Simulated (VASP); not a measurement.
Wanted: the native input for a VASP 6.6.1 run.

| Item | Value |
| --- | --- |
| Task | single point |
| Functional | r2SCAN |
| Potentials or basis | VASP PAW PBE potentials, release 64 (La, Cu) |
| Cutoff | 520 eV |
| k mesh | 5 × 5 × 5 |
| Occupations | fermi-dirac, width 0.08 eV |
| Spin | no spin polarisation |
| Dipole correction | no |
| Further INCAR settings | ALGO = Normal; EDIFF = 1e-07; NBANDS = 24 |

Crystal: LaCu2.

```
La Cu
1.0
     4.34500    0.00000    0.00000
    -2.17250    3.76288    0.00000
     0.00000    0.00000    3.81900
La Cu
1 2
Direct
  0.00179 0.00465 0.00255
  0.33511 0.67037 0.49939
  0.66098 0.31946 0.49504
```

One way to write it, as run:

POSCAR

```
LaCu2
1.0
    4.3450000000      0.0000000000      0.0000000000
   -2.1725000000      3.7628803794      0.0000000000
    0.0000000000      0.0000000000      3.8190000000
La Cu
1 2
Direct
    0.0017900896      0.0046517556      0.0025456926
    0.3351057153      0.6703702339      0.4993906782
    0.6609812311      0.3194616567      0.4950442524
```

INCAR.step1

```
PREC = Accurate
ENCUT = 520
ISMEAR = -1
SIGMA = 0.08
LREAL = F
LASPH = T
NELM = 100
NBANDS = 24
GGA = PE
ALGO = Normal
EDIFF = 1E-4
LWAVE = T
LCHARG = F
```

INCAR.step2

```
PREC = Accurate
ENCUT = 520
EDIFF = 1E-7
ISMEAR = -1
SIGMA = 0.08
LREAL = F
LASPH = T
NELM = 100
ALGO = Normal
ISIF = 2
LWAVE = F
LCHARG = F
METAGGA = R2SCAN
LMIXTAU = T
NBANDS = 24
ISTART = 1
```

KPOINTS

```
Automatic mesh
0
Gamma
  5 5 5
```

Potentials or basis: VASP PAW PBE potentials, release 64 (La, Cu).

Command:

```console
$ cat potpaw_PBE.64/La/POTCAR potpaw_PBE.64/Cu/POTCAR > POTCAR
$ cp INCAR.step1 INCAR
$ mpirun -np 1 vasp_std > vasp.out
$ cp INCAR.step2 INCAR
$ mpirun -np 1 vasp_std > vasp.out
```

Results of the run:

```
Pressure      : -0.8 GPa
Largest force : 0.327 eV/Å
```

Caveat: the PAW data sets were made with another functional, which shifts forces and pressure a little.

It took 2.6 min on 1 thread of Intel(R) Xeon(R) 6975P-C (Granite Rapids), with other jobs on the host, peak memory 0.25 GiB.
